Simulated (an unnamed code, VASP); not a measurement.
**Ta2N in VASP and in the unnamed code**

INCAR

```
ALGO = Normal ; EDIFF = 1E-6
ENCUT = 520 ; GGA = PS
ISIF = 2 ; ISMEAR = 0
LASPH = True ; LCHARG = False
LREAL = False ; LWAVE = False
NBANDS = 20 ; NELM = 100
PREC = Accurate ; SIGMA = 0.15
```

Contents of KPOINTS:

```
k-points
0
Gamma
  18 18 10
```

The input POSCAR:

```
Ta2N
1.0
    2.9259191740      0.0000000000      0.0000000000
   -1.4629595870      2.5339203341      0.0000000000
    0.0000000000      0.0000000000      5.0191217511
Ta N
2 1
Direct
    0.6666666667      0.3333333333      0.7463700642
    0.3333333333      0.6666666667      0.2536299358
    0.0000000000      0.0000000000      0.0000000000
```

Input for the unnamed code:

```yaml
crystal:
  lattice:
    - [2.925919174, 0.0, 0.0]
    - [-1.462959587, 2.5339203341, 0.0]
    - [0.0, 0.0, 5.0191217511]
  atoms:
    - { symbol: Ta, position: [0.6666666667, 0.3333333333, 0.7463700642] }
    - { symbol: Ta, position: [0.3333333333, 0.6666666667, 0.2536299358] }
    - { symbol: "N", position: [0.0, 0.0, 0.0] }
basis:
  ecutwfc: 520.0
kpoints:
  mp_grid: { grid: [18, 18, 10] }
hamiltonian:
  xc: pbesol
  pseudopotentials: { kind: paw, paw: { folder: soft_1 } }
scf:
  occupations: { method: gaussian, width: 0.15 }
output:
  forces: true
  stress: true
  eigenvalues: true
```

Alike in both runs: task single point; functional PBEsol; k mesh 18 × 18 × 10; occupations gaussian, width 0.15 eV; no spin polarisation.

|  | VASP | unnamed code |
| --- | --- | --- |
| version | VASP 6.6.1 | unnamed code |
| potentials or method | VASP PAW PBE potentials, release 64 (Ta_pv, N) | scalar-relativistic, plane waves, PAW |
| plane-wave cutoff (eV) | 520 | 520 |
| valence electrons in the cell | 27 | 31 |

The unnamed code gave:

```
gap on the k mesh at the Fermi level (eV)                     : none
pressure (GPa)                                                : 22.4
traceless stress, the component that is largest in VASP (GPa) : -14.40
rms of the force components (eV/Å)                            : 0.586
```

Problem. What did VASP give for the same quantities?

Solution. gap on the k mesh at the Fermi level (eV): none; pressure (GPa): 23.2; traceless stress, the component that is largest in VASP (GPa): -14.44; rms of the force components (eV/Å): 0.618.

VASP's potentials were made for PBE, not for PBEsol, and the unnamed code warns of the same on its side. Atom by atom the forces differ by 0.032 eV/Å (rms over components). A gap of «none» marks a metal or a gap that the smearing closes. With one functional, cell and mesh, what is left measures potentials, basis and numerics. VASP's potentials hold 27 valence electrons a cell and the unnamed code's 31, so a difference there can come from the potentials and not from the codes.

Spin-orbit coupling is off throughout.

Run times:

|  | VASP | unnamed code |
| --- | --- | --- |
| wall time | not given | 4.2 s |
| run on | 1 core | 2 threads |
| processor | Intel Xeon Platinum 8488C (Sapphire Rapids) | Intel Xeon 6975P-C (Granite Rapids) |
| launch command | `mpirun -np 1 vasp_std > vasp.out` | `dft run input.yaml --threads 2 --pin off --max-ram 4096MiB --backend cpu --events-out ev --progress --plain --runs-dir out` |

Each time is that of a single run on a shared host, so it is rough. A time includes anything else that the run computed. The unnamed code was a development build. These times show the scale of the cost.
